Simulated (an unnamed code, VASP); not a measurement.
# CdH6 in VASP and in the unnamed code

```
CELL_PARAMETERS angstrom
4.15864 0.00000 0.00000
0.00000 4.15864 0.00000
0.00000 0.00000 4.15864
ATOMIC_POSITIONS crystal
Cd 0.00000 0.00000 0.00000
H 0.20700 0.50000 0.50000
H 0.50000 0.20700 0.50000
H 0.79300 0.50000 0.50000
H 0.50000 0.79300 0.50000
H 0.50000 0.50000 0.20700
H 0.50000 0.50000 0.79300
```

Change from the starting cell: species swapped into the YbB6 type (Pm-3m, No. 221).

Alike in both runs: task relaxation of cell and atoms; functional PBE; k mesh 4 × 4 × 4; occupations gaussian, width 0.1 eV; no spin polarisation.

|  | VASP | unnamed code |
| --- | --- | --- |
| version | VASP 6.6.1 | unnamed code |
| potentials or method | VASP PAW PBE potentials, release 64 (Cd, H), cutoff 600 eV | scalar-relativistic, plane waves, PAW |
| valence electrons in the cell | 18 | 26 |

VASP gave:

| Quantity | Value |
| --- | --- |
| gap on the k mesh at the Fermi level, each at its own relaxed structure (eV) | 3.03 |
| relaxed volume (Å³/atom) | 18.77 |
| relaxed length of the cell vector where the two differ most in proportion (Å) | 5.084 |

Problem. Which values does the unnamed code return?

Solution. gap on the k mesh at the Fermi level, each at its own relaxed structure (eV): 3.37; relaxed volume (Å³/atom): 21.55; relaxed length of the cell vector where the two differ most in proportion (Å): 5.324.

One of these differences is far larger than is usual between the two programs; its cause wasn't traced. VASP's potentials hold 18 valence electrons a cell and the unnamed code's 26, so a difference there can come from the potentials and not from the codes.

Noted on VASP's run: the volume moved by over 15 %.

Time and hardware:

|  | VASP | unnamed code |
| --- | --- | --- |
| wall time | not given | 37 s |
| run on | 1 core | 1 thread |
| processor | Intel Xeon Platinum 8259CL (Skylake/Cascade Lake) | Intel Xeon at 2.5 GHz (Skylake/Cascade Lake) |
| launch command | `mpirun -np 1 vasp_std > vasp.out` | `dft run input.yaml --threads 1 --pin off --max-ram 2560MiB --backend cpu --events-out ev --progress --plain --runs-dir out` |

Each time is that of a single run on a host shared with other jobs, which can slow it. The unnamed code's time covers its whole relaxation, of 15 steps. The unnamed code was a development build.
